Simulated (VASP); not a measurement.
Wanted: the native input for a VASP 6.6.1 run.

```yaml
Task: relaxation of cell and atoms
Functional: PBE
Potentials_or_basis: VASP PAW PBE potentials, release 64 (Al, N, F)
Cutoff: 600 eV
k_mesh: 12 × 12 × 4
Occupations: gaussian, width 0.02 eV
Spin: no spin polarisation
Dipole_correction: no
Further_INCAR_settings: ALGO = Normal; EDIFF = 1e-06; IBRION = 2; EDIFFG = -0.01; NSW = 100; ISIF = 3
```

The structure of Al2NF3 lies in POSCAR:

```
Al2NF3
1.0
    3.0730172740      0.0000000000      0.0000000000
   -1.5365086370      2.6613110255      0.0000000000
    0.0000000000      0.0000000000      6.7617983701
Al N F
2 1 3
Direct
    0.3333333333      0.6666666667      0.1750687342
    0.6666666667      0.3333333333      0.8249312658
    0.0000000000      0.0000000000      0.0000000000
    0.3333333333      0.6666666667      0.7272350776
    0.6666666667      0.3333333333      0.2727649224
    0.0000000000      0.0000000000      0.5000000000
```

The cell was generated, and may not be a known phase.

The input as run:

INCAR

```
  ALGO = Normal
  EDIFF = 1E-6
  EDIFFG = -0.01
  ENCUT = 600
  GGA = PE
  IBRION = 2
  ISIF = 3
  ISMEAR = 0
  LASPH = True
  LCHARG = False
  LREAL = False
  LWAVE = False
  NELM = 60
  NSW = 100
  PREC = Accurate
  SIGMA = 0.02
```

KPOINTS

```
k-points
0
Gamma
  12 12 4
```

Potentials or basis: VASP PAW PBE potentials, release 64 (Al, N, F).

Command:

```sh
$ cat potpaw_PBE.64/Al/POTCAR potpaw_PBE.64/N/POTCAR potpaw_PBE.64/F/POTCAR > POTCAR
$ mpirun -np 1 vasp_std > vasp.out
```

It gave:

| Item | Value |
| --- | --- |
| Relaxed volume | 9.20 Å³/atom |
| Relaxed cell | a = 3.071 Å, b = 3.071 Å, c = 6.755 Å, α = 90.00°, β = 90.00°, γ = 120.00° |
| Space group after relaxing (to 0.1 Å) | P-3m1 (No. 164) |
| Energy gained by relaxing | 0.0 meV/atom |
| Ionic steps | 3 |
| Pressure after relaxing | 0.0 GPa |
| Largest force after relaxing | 0.006 eV/Å |
| Band gap on the k mesh | 2.61 eV |

Run time: 74 s on 1 thread of Intel(R) Xeon(R) 6975P-C (Granite Rapids), on a shared host, peak memory 0.24 GiB.
